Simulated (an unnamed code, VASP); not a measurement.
## Two plane-wave programs on Cu

```
Cu
1.0
    -1.40955    1.40955    1.37460
     1.40955   -1.40955    1.37460
     1.40955    1.40955   -1.37460
Cu
1
Direct
  0.00000 0.00000 0.00000
```

Alike in both runs: task single point; functional LDA; k mesh 22 × 22 × 22; occupations gaussian, width 0.15 eV; no spin polarisation.

|  | VASP | unnamed code |
| --- | --- | --- |
| version | VASP 6.6.1 | unnamed code |
| potentials or method | VASP PAW LDA potentials, release 64 (Cu), cutoff 520 eV | scalar-relativistic, plane waves, PAW |
| valence electrons in the cell | 11 | 19 |

VASP gave:

| Item | Value |
| --- | --- |
| gap on the k mesh at the Fermi level (eV) | none |
| pressure (GPa) | 0.9 |
| traceless stress, the component that is largest in VASP (GPa) | -0.26 |

Question: What did the unnamed code give for the same quantities?

Answer: gap on the k mesh at the Fermi level (eV): none; pressure (GPa): 0.0; traceless stress, the component that is largest in VASP (GPa): -0.23.

LDA's correlation is that of Perdew and Zunger in VASP and of Perdew and Wang (1992) in the unnamed code. A gap of «none» marks a metal or a gap that the smearing closes. VASP's potentials hold 11 valence electrons a cell and the unnamed code's 19, so a difference there can come from the potentials and not from the codes.

Run times:

|  | VASP | unnamed code |
| --- | --- | --- |
| wall time | not given | 3.3 s |
| run on | 1 core | 1 thread |
| processor | Intel Xeon 6975P-C (Granite Rapids) | AMD EPYC 9R45 (Zen 5) |
| launch command | `mpirun -np 1 vasp_std > vasp.out` | `dft run input.yaml --threads 1 --pin off --max-ram 2048MiB --backend cpu --events-out ev --progress --plain --runs-dir out` |

Each time is that of a single run on a shared host, so it is rough. A run may also have computed things that aren't shown. The unnamed code was a development build. These times show the scale of the cost.
